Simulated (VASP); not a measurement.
# NiO (Fm-3m) in VASP: single point with LDA+U

Aim: the single point of NiO with LDA+U.

Program: VASP 6.6.1. These are calculated values, not measurements. Logs are shortened: lines on timing, memory, paths and dates and some standing lists are left out, and cuts for length are marked.

### Step 1. The cell of the first run

Symmetry: Fm-3m, No. 225, cubic system. The conventional cell has a = 4.183 Å, b = 4.183 Å, c = 4.183 Å, α = 90.00°, β = 90.00°, γ = 90.00°. Within 2.8 Å of Ni (site symmetry m-3m) lie 6 O at 2.09 Å. Within 2.8 Å of O (site symmetry m-3m) lie 6 Ni at 2.09 Å.

### Step 2. Single point, LDA+U

INCAR reads:

```
PREC     = Accurate       # precision mode
ENCUT    = 520            # plane-wave cutoff, eV
EDIFF    = 1E-7           # SCF threshold, eV
ISMEAR   = 0              # smearing method
SIGMA    = 0.05           # smearing width, eV
LREAL    = F              # projectors in reciprocal space
LASPH    = T              # aspherical terms in the spheres
NELM     = 150            # most SCF steps
ALGO     = Normal         # electronic algorithm
ISIF     = 2              # what is computed and relaxed
LWAVE    = F              # write WAVECAR
LCHARG   = F              # write CHGCAR
LMAXMIX  = 4              # l up to which the mixer works
LDAU     = T              # DFT+U
LDAUTYPE = 1            
LDAUL    = 2 -1           # shell
LDAUU    = 6 0            # U, eV
LDAUJ    = 0.9 0        
LDAUPRINT= 1            
NBANDS   = 15             # bands
```

KPOINTS reads:

```
Automatic mesh
0
Gamma
  8 8 8
```

POSCAR reads:

```
NiO
1.0
    0.0000000000      2.0913095100      2.0913095100
    2.0913095100      0.0000000000      2.0913095100
    2.0913095100      2.0913095100      0.0000000000
Ni O
1 1
Direct
    0.0000000000      0.0000000000      0.0000000000
    0.5000000000      0.5000000000      0.5000000000
```

Potentials or basis: VASP PAW LDA potentials, release 64 (Ni, O).

Run with:

```sh
$ cat potpaw_LDA.64/Ni/POTCAR potpaw_LDA.64/O/POTCAR > POTCAR
$ mpirun -np 1 vasp_std > vasp.out
```

OUTCAR:

```text
PREC = Accurate
   ENCUT = 520
   EDIFF = 1E-7
   ISMEAR = 0
   LREAL = F
   LASPH = T
   NELM = 150
   ISIF = 2

 ion  position               nearest neighbor table
   1  0.000  0.000  0.000-   2 2.09   2 2.09   2 2.09   2 2.09   2 2.09   2 2.09
   2  0.500  0.500  0.500-   1 2.09   1 2.09   1 2.09   1 2.09   1 2.09   1 2.09

  LATTYP: Found a face centered cubic cell.
 ALAT       =     4.1826190200

  Lattice vectors:

 A1 = (   0.0000000000,   2.0913095100,   2.0913095100)
 A2 = (   2.0913095100,   0.0000000000,   2.0913095100)
 A3 = (   2.0913095100,   2.0913095100,   0.0000000000)

Analysis of symmetry for initial positions (statically):
=====================================================================
 Subroutine PRICEL returns:
 Original cell was already a primitive cell.

 Routine SETGRP: Setting up the symmetry group for a
 face centered cubic supercell.

 Subroutine GETGRP returns: Found 48 space group operations
 (whereof 48 operations were pure point group operations)
 out of a pool of 48 trial point group operations.

The static configuration has the point symmetry O_h .

Analysis of symmetry for dynamics (positions and initial velocities):
=====================================================================
 Subroutine PRICEL returns:
 Original cell was already a primitive cell.

 Routine SETGRP: Setting up the symmetry group for a
 face centered cubic supercell.

 Subroutine GETGRP returns: Found 48 space group operations
 (whereof 48 operations were pure point group operations)
 out of a pool of 48 trial point group operations.

The dynamic configuration has the point symmetry O_h .

 Subroutine INISYM returns: Found 48 space group operations
 (whereof 48 operations are pure point group operations),
 and found     1 'primitive' translations

----------------------------------------------------------------------------------------

                                     Primitive cell

  volume of cell :      18.2930

[... 147 lines left out ...]
  0.0000 -0.0000  0.6757 -0.0000  0.0000
  0.0000 -0.0000 -0.0000  0.9716 -0.0000
 -0.0000  0.0000  0.0000 -0.0000  0.6757

 occupancies and eigenvectors

  o =  0.6757  v =  0.0000  0.0000  0.9489 -0.0000 -0.3157  0.0000  0.0000  0.0000  0.0000  0.0000      0.0000  0.0000  0.0000  0.0000  0.0000  0.0000  0.0000  0.0000  0.0000  0.0000
  o =  0.6757  v =  0.0000  0.0000  0.0000  0.0000  0.0000  0.0000  0.0000  0.9489 -0.0000 -0.3157      0.0000  0.0000  0.0000  0.0000  0.0000  0.0000  0.0000  0.0000  0.0000  0.0000
  o =  0.6757  v =  0.0000  0.0000  0.0000  0.0000  0.0000  0.0000  0.0000  0.3157  0.0000  0.9489      0.0000  0.0000  0.0000  0.0000  0.0000  0.0000  0.0000  0.0000  0.0000  0.0000
  o =  0.6757  v =  0.0000  0.0000  0.3157  0.0000  0.9489  0.0000  0.0000  0.0000  0.0000  0.0000      0.0000  0.0000  0.0000  0.0000  0.0000  0.0000  0.0000  0.0000  0.0000  0.0000
  o =  0.9716  v =  0.0000  0.0000  0.0000  0.0000  0.0000  1.0000  0.0000  0.0000  0.0000  0.0000      0.0000  0.0000  0.0000  0.0000  0.0000  0.0000  0.0000  0.0000  0.0000  0.0000
  o =  0.9716  v =  1.0000  0.0000  0.0000  0.0000  0.0000  0.0000  0.0000  0.0000  0.0000  0.0000      0.0000  0.0000  0.0000  0.0000  0.0000  0.0000  0.0000  0.0000  0.0000  0.0000
  o =  0.9716  v =  0.0000  0.9068 -0.0000  0.4217 -0.0000  0.0000  0.0000  0.0000  0.0000  0.0000      0.0000  0.0000  0.0000  0.0000  0.0000  0.0000  0.0000  0.0000  0.0000  0.0000
  o =  0.9716  v =  0.0000  0.0000  0.0000  0.0000  0.0000  0.0000  0.9068 -0.0000  0.4217 -0.0000      0.0000  0.0000  0.0000  0.0000  0.0000  0.0000  0.0000  0.0000  0.0000  0.0000
  o =  0.9716  v =  0.0000  0.0000  0.0000  0.0000  0.0000  0.0000 -0.4217  0.0000  0.9068 -0.0000      0.0000  0.0000  0.0000  0.0000  0.0000  0.0000  0.0000  0.0000  0.0000  0.0000
  o =  0.9716  v =  0.0000 -0.4217  0.0000  0.9068 -0.0000  0.0000  0.0000  0.0000  0.0000  0.0000      0.0000  0.0000  0.0000  0.0000  0.0000  0.0000  0.0000  0.0000  0.0000  0.0000

 number of electron      16.0000005 magnetization

 Free energy of the ion-electron system (eV)
  ---------------------------------------------------
  ext. energy  EPLUGINS =         0.00000000
  ---------------------------------------------------
  free energy    TOTEN  =       -10.43148741 eV

  energy without entropy =      -10.42499994  energy(sigma->0) =      -10.42824368

 E-fermi :   7.0144     XC(G=0): -13.1184

 val. band max:        7.0129411616   @ k =  -0.2500   0.5000   0.2500
 cond. band min:       7.0343924147   @ k =   0.5000   0.3750   0.1250
 fundamental gap:      0.0214512531
 Fermi energy:         7.0143882360

 k-point     1 :       0.0000    0.0000    0.0000
  band No.  band energies     occupation
      1     -12.8316      2.00000
      2       3.6945      2.00000
      3       3.6945      2.00000
      4       3.6945      2.00000
      5       4.1705      2.00000
      6       4.1705      2.00000
      7       4.1705      2.00000
      8       5.2934      2.00000
      9       5.2934      2.00000
     10       9.0905      0.00000
     11      24.9305      0.00000
     12      24.9305      0.00000
     13      24.9305      0.00000
     14      25.1889      0.00000
[... 401 lines left out ...]
      2      -0.3560      2.00000
      3       1.2626      2.00000
      4       1.7339      2.00000
      5       4.5225      2.00000
      6       4.5333      2.00000
      7       4.9946      2.00000
      8       7.0429      0.41950
      9       7.7200      0.00000
     10      15.1692      0.00000
     11      16.6761      0.00000
     12      18.9055      0.00000
     13      22.0894      0.00000
     14      28.5872      0.00000
     15      29.5985      0.00000

 [... further k-points ...]
[... 5 lines left out ...]
  --------------------------------------------------------------------------------------
  -------------------------------------------------------------------------------------
  Total       -3.2080266     -3.2080266     -3.2080266      0.0000000      0.0000000      0.0000000
  in kB     -280.9723645   -280.9723645   -280.9723645      0.0000000      0.0000000      0.0000000
  external PRESSURE =    -280.9723645 kB  Pullay stress =       0.0000000 kB

 VOLUME and BASIS-vectors are now :
 -----------------------------------------------------------------------------
  energy-cutoff  :      520.00
  volume of cell :       18.29
      direct lattice vectors                 reciprocal lattice vectors
     0.000000000  2.091309510  2.091309510    -0.239084649  0.239084649  0.239084649
     2.091309510  0.000000000  2.091309510     0.239084649 -0.239084649  0.239084649
     2.091309510  2.091309510  0.000000000     0.239084649  0.239084649 -0.239084649

 POSITION                                       TOTAL-FORCE (eV/Angst)
 -----------------------------------------------------------------------------------
      0.00000      0.00000      0.00000        -0.000000     -0.000000     -0.000000
      2.09131      2.09131      2.09131         0.000000      0.000000      0.000000
 -----------------------------------------------------------------------------------
    total drift:                                0.000000     -0.000000     -0.000000

  FREE ENERGIE OF THE ION-ELECTRON SYSTEM (eV)
  ---------------------------------------------------
  free  energy   TOTEN  =       -10.4314874149 eV

  energy  without entropy=      -10.4249999374  energy(sigma->0) =      -10.42824368
```

stdout:

```text
POSCAR found type information on POSCAR NiO
 POSCAR found :  2 types and       2 ions
 scaLAPACK will be used
 LDA part: xc-table for (Slater(with rela. corr.)+CA(PZ))
 , standard interpolation
 POSCAR, INCAR and KPOINTS ok, starting setup
 FFT: planning ... GRIDC
 FFT: planning ... GRID_SOFT
 FFT: planning ... GRID
 WAVECAR not read
 entering main loop
```

Run time: 5.2 s. Hardware: 1 thread of Intel Xeon 6975P-C, shared host; peak memory 0.13 GiB.

What came out:

```
Free energy            : -10.4315 eV
Pressure               : -28.1 GPa
Band gap on the k mesh : zero (band 8 reaches 8.25 eV, above the bottom of band 9 at 5.29 eV)
```

Eigenvalues of the final occupation matrices:
```
    site  spin  trace               eigenvalues
site 1 d     1   4.27  0.68 0.68 0.97 0.97 0.97
site 1 d     2   4.27  0.68 0.68 0.97 0.97 0.97
```

Caveat: the run has no spin polarisation; U without spin polarisation on a metal has little footing.
